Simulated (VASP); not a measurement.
**Si2Mo: single point with PBEsol**

The system is Si2Mo.

```xyz
3
Lattice="-1.6748 1.6748 4.1062 1.6748 -1.6748 4.1062 1.6748 1.6748 -4.1062" Properties=species:S:1:pos:R:3 pbc="T T T"
Si    0.0000    0.0000    2.7517
Si    0.0000    0.0000    5.4608
Mo    0.0000    0.0000    0.0000
```

This cell differs from its parent crystal: strain +0.050 along x and y, +0.050 along z.

```yaml
Program: VASP 6.6.1
Task: single point
Functional: PBEsol
Potentials_or_basis: VASP PAW PBE potentials, release 64 (Si, Mo_sv)
Cutoff: 520 eV
k_mesh: 20 × 20 × 20
Occupations: gaussian, width 0.15 eV
Spin: no spin polarisation
Dipole_correction: no
Further_INCAR_settings: ALGO = Normal; EDIFF = 1e-06; NBANDS = 18
```

```json
{
 "Pressure": "-23.2 GPa",
 "Largest force": "0.298 eV/Å",
 "Band gap on the k mesh": "zero (bands 11 and 12 overlap by 0.85 eV)"
}
```

Forces on the atoms (eV/Å):
```
Si   0.000  0.000  0.298
Si   0.000  0.000 -0.298
Mo   0.000  0.000  0.000
```

Stress tensor (GPa, compression positive):
```
-22.27   0.00   0.00
  0.00 -22.27   0.00
  0.00   0.00 -25.06
```

Levels at points of the mesh, in eV from the Fermi level:
```
           k point  band 8  band 9  band 10  band 11  band 12  band 13  band 14  band 15
(0.00, 0.00, 0.00)   -2.49   -2.24    -2.24     0.33     2.43     3.18     3.18     3.45
(0.50, 0.00, 0.00)   -4.06   -2.18    -2.15    -0.35     1.82     2.88     3.08     3.78
(0.50, 0.50, 0.00)   -5.03   -3.93    -2.55    -1.14     1.86     2.15     2.66     2.92
(0.50, 0.50, 0.50)   -1.85   -0.47    -0.47    -0.44    -0.44     0.43     3.69     4.18
```

It took 12 min on 1 thread of Intel(R) Xeon(R) Platinum 8375C CPU @ 2.90GHz (Ice Lake) (shared host), peak memory 0.6 GiB.

Caveat: the cell differs from its parent crystal (strain +0.050 along x and y, +0.050 along z); the cell stands under tension; the PAW data sets were made with another functional, which shifts forces and pressure a little.
